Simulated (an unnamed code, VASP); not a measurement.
## One calculation of Li8HCl8, two programs

```xyz
17
Lattice="0.0000 5.0842 5.0842 5.0842 0.0000 5.0842 5.0842 5.0842 0.0000" Properties=species:S:1:pos:R:3 pbc="T T T"
Li   -0.0185   -0.0191    0.0189
Li    2.5627    2.5621    0.0182
Li    2.5614   -0.0162    2.5234
Li    5.0663    2.5622    2.5218
Li   -0.0159    2.5610    2.5229
Li    2.5626    5.0659    2.5220
Li    2.5616    2.5607    5.1003
Li    5.0668    5.0659    5.1023
Cl    2.4838    2.4836    2.6006
Cl    5.1469    5.1467    2.6041
Cl    5.0889    2.5386    5.0798
Cl    7.5651    5.1461    5.0223
Cl    2.5391    5.0884    5.0800
Cl    5.1473    7.5639    5.0213
Cl    5.0888    5.0885    7.6297
Cl    7.6240    7.6237    7.6289
H     3.8192    3.8165    1.2667
```

Alike in both runs: functional PBEsol; k mesh 2 × 2 × 2; occupations gaussian, width 0.02 eV; collinear spin.

The unnamed code relaxed the structure, and its values are those at the end. VASP's run is a single point on that final structure, the one shown.

```csv
,VASP,unnamed code
version,VASP 6.6.1,unnamed code
potentials or method,"VASP PAW PBE potentials, release 64 (Li_sv, Cl, H)","scalar-relativistic, plane waves, PAW"
plane-wave cutoff (eV),520,420
valence electrons in the cell,81,81
```

The unnamed code gave:

```
rms of the force components (eV/Å)                            : 0.007
net moment per atom (μB)                                      : 0.06
size of the moment on the site where the two differ most (μB) : 0.54
```

**Question.** What did VASP give for the same quantities?

**Answer.** rms of the force components (eV/Å): 0.007; net moment per atom (μB): 0.06; size of the moment on the site where the two differ most (μB): 0.30.

VASP's potentials were made for PBE, not for PBEsol. Site moments also hang on the region over which each program counts them.

The k mesh is coarse, so the values compare programs but aren't converged. Noted on VASP's run: the cutoff is under 1.25 times that of the potentials, so the pressure is a little rough.

Time and hardware:

- unnamed code: 19 s of wall time on 2 threads of an Arm Neoverse V2, started by `dft run input.yaml --threads 2 --pin off --max-ram 5120MiB --backend cpu --events-out ev --progress --plain --runs-dir out`.

Each run was timed once on a host shared with other jobs, which can slow it. The unnamed code's time covers its whole relaxation, of 4 steps. The unnamed code was a development build.
